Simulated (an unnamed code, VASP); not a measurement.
## InP in VASP and in the unnamed code

```
CELL_PARAMETERS angstrom
0.00000 2.95198 2.95198
2.95198 0.00000 2.95198
2.95198 2.95198 0.00000
ATOMIC_POSITIONS crystal
In 0.00000 0.00000 0.00000
P 0.75000 0.75000 0.75000
```

Alike in both runs: task relaxation of cell and atoms; functional LDA; k mesh 10 × 10 × 10; occupations gaussian, width 0.02 eV; no spin polarisation.

```csv
,VASP,unnamed code
version,VASP 6.6.1,unnamed code
potentials or method,"VASP PAW LDA potentials, release 64 (In_d, P), cutoff 600 eV","scalar-relativistic, plane waves, PAW"
valence electrons in the cell,18,18
```

The unnamed code gave:

```
gap on the k mesh at the Fermi level, each at its own relaxed structure (eV) : 0.58
relaxed volume (Å³/atom)                                                     : 24.73
relaxed cell length with the largest relative difference (Å)                 : 4.120
```

Question: Which values does VASP return?

Answer: gap on the k mesh at the Fermi level, each at its own relaxed structure (eV): 0.60; relaxed volume (Å³/atom): 24.75; relaxed cell length with the largest relative difference (Å): 4.121.

LDA's correlation is that of Perdew and Zunger in VASP and of Perdew and Wang (1992) in the unnamed code.

How long it took:

- unnamed code: 6.9 s of wall time on 4 threads of an Intel Xeon Platinum 8375C (Ice Lake), started by `dft run input.yaml --threads 4 --pin off --max-ram 10240MiB --backend cpu --events-out ev --progress --plain --runs-dir out`.

Each run was timed once on a shared host, so it is rough. The unnamed code's time covers its whole relaxation, of 5 steps. The unnamed code was a development build. These times show the scale of the cost.
